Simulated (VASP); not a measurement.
TiN, 2 atoms in the cell. It takes space group Fm-3m (No. 225, cubic). The conventional cell has a = 4.235 Å, b = 4.235 Å, c = 4.235 Å, α = 90.00°, β = 90.00°, γ = 90.00°. Ti (site symmetry m-3m) has 6 N at 2.12 Å within 2.8 Å. Within 2.8 Å of N (site symmetry m-3m) lie 6 Ti at 2.12 Å. 

| Quantity | Value |
| --- | --- |
| Program | VASP 6.6.1 |
| Task | single point |
| Functional | PBE |
| Potentials or basis | VASP PAW PBE potentials, release 64 (Ti_sv, N) |
| Cutoff | 600 eV |
| k mesh | 9 × 9 × 9 |
| Occupations | fermi-dirac, width 0.0005 eV |
| Spin | collinear spin |
| Starting moments | [1.0, 0.0] μB |
| Dipole correction | no |
| Further INCAR settings | ALGO = Normal; EDIFF = 1e-06; NBANDS = 20 |

Potentials or basis: VASP PAW PBE potentials, release 64 (Ti_sv, N).

Command:

```bash
$ cat potpaw_PBE.64/Ti_sv/POTCAR potpaw_PBE.64/N/POTCAR > POTCAR
$ mpirun -np 1 vasp_std > vasp.out
```

Hardware: 1 thread of Intel(R) Xeon(R) Processor (Emerald Rapids) (shared host).

Problem. Estimate the wall time of this run.

Solution. Run time: 42 s on 1 thread of Intel(R) Xeon(R) Processor (Emerald Rapids), on a shared host, peak memory 0.16 GiB. Counts: scf iterations 14, k points 35.
